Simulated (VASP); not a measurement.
# Si3Os (Pm-3n) in VASP: single point with PBE

Aim: the single point of Si3Os with PBE.

Program: VASP 6.6.1. These are calculated values, not measurements. Logs are shortened: lines on timing, memory, paths and dates and some standing lists are left out, and cuts for length are marked.

## 1. The cell of the first run

It takes space group Pm-3n (No. 223, cubic). The conventional cell has a = 4.783 Å, b = 4.783 Å, c = 4.783 Å, α = 90.00°, β = 90.00°, γ = 90.00°. Si (site symmetry -4m2) has 10 Si at 2.39 to 2.93 Å and 4 Os at 2.67 Å within 3.2 Å. Os (site symmetry m-3) has 12 Si at 2.67 Å within 3.5 Å.

## 2. Single point, PBE

Input file INCAR:

```
PREC = Accurate ; ENCUT = 600
EDIFF = 1E-6 ; ISMEAR = 0
SIGMA = 0.1 ; LREAL = False
LASPH = True ; NELM = 120
ALGO = Normal ; ISIF = 2
LWAVE = False ; LCHARG = True
GGA = PE ; LELF = True
LVHAR = True ; NBANDS = 30
GGA_COMPAT = False
```

Input file KPOINTS:

```
Automatic mesh
0
Gamma
  4 4 4
```

Input file POSCAR:

```
Si3Os
1.0
    4.7833874363      0.0000000000      0.0000000000
    0.0000000000      4.7833874363      0.0000000000
    0.0000000000      0.0000000000      4.7833874363
Si Os
6 2
Direct
    0.0000000000      0.5000000000      0.2500000000
    0.0000000000      0.5000000000      0.7500000000
    0.2500000000      0.0000000000      0.5000000000
    0.7500000000      0.0000000000      0.5000000000
    0.5000000000      0.7500000000      0.0000000000
    0.5000000000      0.2500000000      0.0000000000
    0.0000000000      0.0000000000      0.0000000000
    0.5000000000      0.5000000000      0.5000000000
```

Potentials or basis: VASP PAW PBE potentials, release 64 (Si, Os).

On the command line:

```bash
> cat potpaw_PBE.64/Si/POTCAR potpaw_PBE.64/Os/POTCAR > POTCAR
> mpirun -np 1 vasp_std > vasp.out
```

OUTCAR:

```text
PREC = Accurate
   ENCUT = 600
   EDIFF = 1E-6
   ISMEAR = 0
   LREAL = False
   LASPH = True
   NELM = 120
   ISIF = 2
   GGA = PE

 ion  position               nearest neighbor table
   1  0.000  0.500  0.250-   2 2.39   2 2.39   8 2.67   7 2.67   7 2.67   8 2.67   4 2.93   5 2.93
                             3 2.93   4 2.93   6 2.93   5 2.93   6 2.93   3 2.93
   2  0.000  0.500  0.750-   1 2.39   1 2.39   8 2.67   7 2.67   7 2.67   8 2.67   4 2.93   5 2.93
                             3 2.93   4 2.93   6 2.93   5 2.93   6 2.93   3 2.93
   3  0.250  0.000  0.500-   4 2.39   4 2.39   8 2.67   7 2.67   8 2.67   7 2.67   1 2.93   5 2.93
                             6 2.93   5 2.93   1 2.93   2 2.93   6 2.93   2 2.93
   4  0.750  0.000  0.500-   3 2.39   3 2.39   8 2.67   7 2.67   8 2.67   7 2.67   1 2.93   5 2.93
                             6 2.93   5 2.93   1 2.93   2 2.93   6 2.93   2 2.93
   5  0.500  0.750  0.000-   6 2.39   6 2.39   8 2.67   8 2.67   7 2.67   7 2.67   3 2.93   3 2.93
                             4 2.93   4 2.93   1 2.93   1 2.93   2 2.93   2 2.93
   6  0.500  0.250  0.000-   5 2.39   5 2.39   8 2.67   8 2.67   7 2.67   7 2.67   3 2.93   3 2.93
                             4 2.93   4 2.93   1 2.93   1 2.93   2 2.93   2 2.93
   7  0.000  0.000  0.000-   1 2.67   2 2.67   3 2.67   4 2.67   5 2.67   6 2.67   3 2.67   4 2.67
                             1 2.67   2 2.67   5 2.67   6 2.67
   8  0.500  0.500  0.500-   1 2.67   2 2.67   3 2.67   4 2.67   5 2.67   6 2.67   5 2.67   6 2.67
                             3 2.67   4 2.67   1 2.67   2 2.67

  LATTYP: Found a simple cubic cell.
 ALAT       =     4.7833874363

  Lattice vectors:

 A1 = (   4.7833874363,   0.0000000000,   0.0000000000)
 A2 = (   0.0000000000,   4.7833874363,   0.0000000000)
 A3 = (   0.0000000000,   0.0000000000,   4.7833874363)

Analysis of symmetry for initial positions (statically):
=====================================================================
 Subroutine PRICEL returns:
 Original cell was already a primitive cell.

 Routine SETGRP: Setting up the symmetry group for a
 simple cubic supercell.

 Subroutine GETGRP returns: Found 48 space group operations
 (whereof 24 operations were pure point group operations)
 out of a pool of 48 trial point group operations.

The static configuration has the point symmetry T_h .
 The point group associated with its full space group is O_h .

Analysis of symmetry for dynamics (positions and initial velocities):
=====================================================================
 Subroutine PRICEL returns:
 Original cell was already a primitive cell.

 Routine SETGRP: Setting up the symmetry group for a
 simple cubic supercell.

 Subroutine GETGRP returns: Found 48 space group operations
 (whereof 24 operations were pure point group operations)
 out of a pool of 48 trial point group operations.

The dynamic configuration has the point symmetry T_h .
 The point group associated with its full space group is O_h .

 Subroutine INISYM returns: Found 48 space group operations
 (whereof 24 operations are pure point group operations),
 and found     1 'primitive' translations

----------------------------------------------------------------------------------------

                                     Primitive cell

  volume of cell :     109.4477

  direct lattice vectors                    reciprocal lattice vectors
     4.783387436  0.000000000  0.000000000     0.209056869  0.000000000  0.000000000
     0.000000000  4.783387436  0.000000000     0.000000000  0.209056869  0.000000000
     0.000000000  0.000000000  4.783387436     0.000000000  0.000000000  0.209056869

  length of vectors
     4.783387436  4.783387436  4.783387436     0.209056869  0.209056869  0.209056869

  position of ions in fractional coordinates (direct lattice)
     0.000000000  0.500000000  0.250000000
     0.000000000  0.500000000  0.750000000
     0.250000000  0.000000000  0.500000000
     0.750000000  0.000000000  0.500000000
     0.500000000  0.750000000  0.000000000
     0.500000000  0.250000000  0.000000000
     0.000000000  0.000000000  0.000000000
     0.500000000  0.500000000  0.500000000

  ion indices of the primitive-cell ions
   primitive index   ion index
                 1           1
                 2           2
                 3           3
                 4           4
                 5           5
                 6           6
                 7           7
                 8           8

----------------------------------------------------------------------------------------

 KPOINTS: Automatic mesh

Automatic generation of k-mesh.
 Grid dimensions read from file:
 generate k-points for:    4    4    4

 Generating k-lattice:

  Cartesian coordinates                     Fractional coordinates (reciprocal lattice)
     0.052264217  0.000000000  0.000000000     0.250000000  0.000000000  0.000000000
     0.000000000  0.052264217  0.000000000     0.000000000  0.250000000  0.000000000
     0.000000000  0.000000000  0.052264217     0.000000000  0.000000000  0.250000000

  Length of vectors
     0.052264217  0.052264217  0.052264217

  Shift w.r.t. Gamma in fractional coordinates (k-lattice)
     0.000000000  0.000000000  0.000000000

 Subroutine IBZKPT returns following result:
 ===========================================

 Found     10 irreducible k-points:

 Following reciprocal coordinates:
            Coordinates               Weight
  0.000000  0.000000  0.000000      1.000000
  0.250000  0.000000  0.000000      6.000000
  0.500000  0.000000  0.000000      3.000000
  0.250000  0.250000  0.000000     12.000000
  0.500000  0.250000  0.000000     12.000000
  0.500000  0.500000  0.000000      3.000000
  0.250000  0.250000  0.250000      8.000000
  0.500000  0.250000  0.250000     12.000000
  0.500000  0.500000  0.250000      6.000000
  0.500000  0.500000  0.500000      1.000000
   k-points           NKPTS =     10   k-points in BZ     NKDIM =     10   number of bands    NBANDS=     30
   number of dos      NEDOS =    301   number of ions     NIONS =      8
   total plane-waves  NPLWV =  64000
   dimension x,y,z NGX =    40 NGY =   40 NGZ =   40
   dimension x,y,z NGXF=    80 NGYF=   80 NGZF=   80
   ions per type =               6   2
   NGX,Y,Z   is equivalent  to a cutoff of  13.90, 13.90, 13.90 a.u.
   NGXF,Y,Z  is equivalent  to a cutoff of  27.80, 27.80, 27.80 a.u.
 SYSTEM =  unknown system
   PREC   = accura    normal or accurate (medium, high low for compatibility)
   ISTART =      0    job   : 0-new  1-cont  2-samecut
   ICHARG =      2    charge: 1-file 2-atom 10-const
   ISPIN  =      1    spin polarized calculation?
   LNONCOLLINEAR =      F non collinear calculations
   LSORBIT =      F    spin-orbit coupling
   LASPH  =      T    aspherical Exc in radial PAW
   ENCUT  =  600.0 eV  44.10 Ry    6.64 a.u.   9.55  9.55  9.55*2*pi/ulx,y,z
   NELM   =    120;   NELMIN=  2; NELMDL= -5     # of ELM steps
   EDIFF  = 0.1E-05   stopping-criterion for ELM
   LREAL  =      F    real-space projection
   EDIFFG = 0.1E-04   stopping-criterion for IOM
   NSW    =      0    number of steps for IOM
   IBRION =     -1    ionic relax: 0-MD 1-quasi-New 2-CG
   NFREE  =      0    steps in history (QN), initial steepest desc. (CG)
   ISIF   =      2    stress and relaxation
   ISYM   =      2    0-nonsym 1-usesym 2-fastsym
   POTIM  = 0.5000    time-step for ionic-motion
   TEBEG  =    0.0;   TEEND  =   0.0 temperature during run
   PSTRESS=    0.0 pullay stress
   NELECT =      40.0000    total number of electrons
   NUPDOWN=      -1.0000    fix difference up-down
   EMIN   =  10.00;   EMAX   =-10.00  energy-range for DOS
   EFERMI =   0.00;   METHOD = LEGACY
   ISMEAR =     0;   SIGMA  =   0.10  broadening in eV -4-tet -1-fermi 0-gaus
   EFERMI_NEDOS =   21; number of points for ismear=-14 and -15
   IALGO  =     38    algorithm
   IMIX   =      4    mixing-type and parameters
     AMIX     =   0.40;   BMIX     =  1.00
     AMIX_MAG =   1.60;   BMIX_MAG =  1.00
  volume/ion in A,a.u.               =      13.68        92.32
  Fermi-wavevector in a.u.,A,eV,Ry     =   1.170467  2.211862 18.639895  1.369994
  Thomas-Fermi vector in A             =   2.306925
   LORBIT       =      0    0 simple, 1 ext, 2 COOP (PROOUT), +10 PAW based schemes
   GGA     = PE    functional components
   LHFCALC =     F    Hartree Fock is set to
   AEXX    =    0.0000 exact exchange contribution
   IVDW    =     0    specifies the selected vdW correction
   LEPSILON=     F    determine dielectric tensor
   LRPA    =     F    only Hartree local field effects (RPA)
 non-spin polarized calculation
 Gauss-broadening in eV      SIGMA  =   0.10
  energy-cutoff  :      600.00
  volume of cell :      109.45
 maximum number of plane-waves:      3743
 NGX is ok and might be reduce to    40

 number of electron      40.0000001 magnetization

 Free energy of the ion-electron system (eV)
  ---------------------------------------------------
  ext. energy  EPLUGINS =         0.00000000
  ---------------------------------------------------
  free energy    TOTEN  =       -53.25306033 eV

  energy without entropy =      -53.21644034  energy(sigma->0) =      -53.23475034

 E-fermi :  10.9058     XC(G=0): -12.1035

 val. band max:       10.8956445841   @ k =   0.2500   0.0000   0.0000
 cond. band min:      11.0370240422   @ k =   0.2500   0.2500   0.0000
 fundamental gap:      0.1413794581
 Fermi energy:        10.9058276284

 k-point     1 :       0.0000    0.0000    0.0000
  band No.  band energies     occupation
      1      -3.7567      2.00000
      2       0.5703      2.00000
      3       0.5703      2.00000
      4       3.4812      2.00000
      5       3.4812      2.00000
      6       3.4812      2.00000
[... 22 lines left out ...]
     29      15.4733      0.00000
     30      15.4733      0.00000
[... 266 lines left out ...]
  band No.  band energies     occupation
      1       0.5717      2.00000
      2       0.5717      2.00000
      3       0.5717      2.00000
      4       0.5717      2.00000
      5       0.5717      2.00000
      6       0.5717      2.00000
[... 22 lines left out ...]
     29      13.6720      0.00000
     30      13.6720      0.00000

------------------------ aborting loop because EDIFF is reached ----------------------------------------

  FORCE on cell =-STRESS in cart. coord.  units (eV):
  Direction    XX          YY          ZZ          XY          YZ          ZX
  --------------------------------------------------------------------------------------
  -------------------------------------------------------------------------------------
  Total        0.1250493      0.1250493      0.1250493      0.0000000      0.0000000      0.0000000
  in kB        1.8305652      1.8305652      1.8305652      0.0000000      0.0000000      0.0000000
  external PRESSURE =       1.8305652 kB  Pullay stress =       0.0000000 kB

 VOLUME and BASIS-vectors are now :
 -----------------------------------------------------------------------------
  energy-cutoff  :      600.00
  volume of cell :      109.45
      direct lattice vectors                 reciprocal lattice vectors
     4.783387436  0.000000000  0.000000000     0.209056869  0.000000000  0.000000000
     0.000000000  4.783387436  0.000000000     0.000000000  0.209056869  0.000000000
     0.000000000  0.000000000  4.783387436     0.000000000  0.000000000  0.209056869

 POSITION                                       TOTAL-FORCE (eV/Angst)
 -----------------------------------------------------------------------------------
      0.00000      2.39169      1.19585        -0.000000     -0.000000      0.000000
      0.00000      2.39169      3.58754         0.000000     -0.000000      0.000000
      1.19585      0.00000      2.39169         0.000000      0.000000      0.000000
      3.58754      0.00000      2.39169        -0.000000     -0.000000     -0.000000
      2.39169      3.58754      0.00000        -0.000000     -0.000000     -0.000000
      2.39169      1.19585      0.00000         0.000000      0.000000      0.000000
      0.00000      0.00000      0.00000        -0.000000     -0.000000      0.000000
      2.39169      2.39169      2.39169        -0.000000     -0.000000      0.000000
 -----------------------------------------------------------------------------------
    total drift:                               -0.000000      0.000000     -0.000000

  FREE ENERGIE OF THE ION-ELECTRON SYSTEM (eV)
  ---------------------------------------------------
  free  energy   TOTEN  =       -53.2530603343 eV

  energy  without entropy=      -53.2164403403  energy(sigma->0) =      -53.23475034
```

Wall time 68 s (1 thread of Intel Xeon 8481C, shared host); peak memory 0.25 GiB.

What came out:

- Free energy: -53.2531 eV
- Pressure: 0.2 GPa
- Band gap on the k mesh: zero (bands 20 and 21 overlap by 2.43 eV)

Caveat: spin-orbit coupling is left out, which moves the levels of the heavy elements.

The gap in the log of VASP goes by the Fermi energy; the results here count the filled bands.